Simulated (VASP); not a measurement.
Here is a VASP 6.6.1 calculation.

The input INCAR:

```
SYSTEM = CmAs
PREC     = Accurate       ! precision mode
ENCUT    = 520            ! plane-wave cutoff, eV
EDIFF    = 1E-7           ! SCF threshold, eV
ISMEAR   = -1             ! smearing method
SIGMA    = 0.05           ! smearing width, eV
LREAL    = .False.        ! projectors in reciprocal space
LASPH    = .True.         ! aspherical terms in the spheres
NELM     = 100            ! most SCF steps
ALGO     = Normal         ! electronic algorithm
ISIF     = 2              ! what is computed and relaxed
LWAVE    = .False.        ! write WAVECAR
LCHARG   = .False.        ! write CHGCAR
ISPIN    = 2              ! spin polarisation
MAGMOM   = 7 0            ! initial moments
LORBIT   = 11             ! projections on sites
LMAXMIX  = 6              ! l up to which the mixer works
GGA      = PE             ! functional
NBANDS   = 22             ! bands
```

KPOINTS

```
regular mesh
0
Gamma
  8 8 8
  0 0 0
```

File POSCAR:

```
CmAs
1.0
    0.0000000000      2.9505000000      2.9505000000
    2.9505000000      0.0000000000      2.9505000000
    2.9505000000      2.9505000000      0.0000000000
Cm As
1 1
Direct
    0.5226470000      0.5106780000      0.4838350000
    0.0009230000     -0.0040180000      0.0116200000
```

Potentials or basis: VASP PAW PBE potentials, release 64 (Cm, As).

Launch:

```bash
$ cat potpaw_PBE.64/Cm/POTCAR potpaw_PBE.64/As/POTCAR > POTCAR
$ mpirun -np 1 vasp_std > vasp.out
```

Question: Estimate the pressure.

Answer: 0.9 GPa.

Question: Predict the net moment.

Answer: 6.97 μB per cell.

Question: Predict the band gap on the k mesh.

Answer: Zero (filled and empty bands overlap).

Stress tensor (GPa, compression positive):
```
 0.65 -0.02  0.14
-0.02  0.54  0.07
 0.14  0.07  1.60
```

Caveat: the cell differs from its parent crystal (atoms moved at random); the magnetic or orbital state may not be the lowest; spin-orbit coupling is left out, which moves the levels of the heavy elements.

The PBE single point behind this (2 atoms in its input) took 13 min of wall time on one MPI rank of Intel Xeon Platinum 8259CL (Skylake/Cascade Lake). The host was shared, so the time is rough.
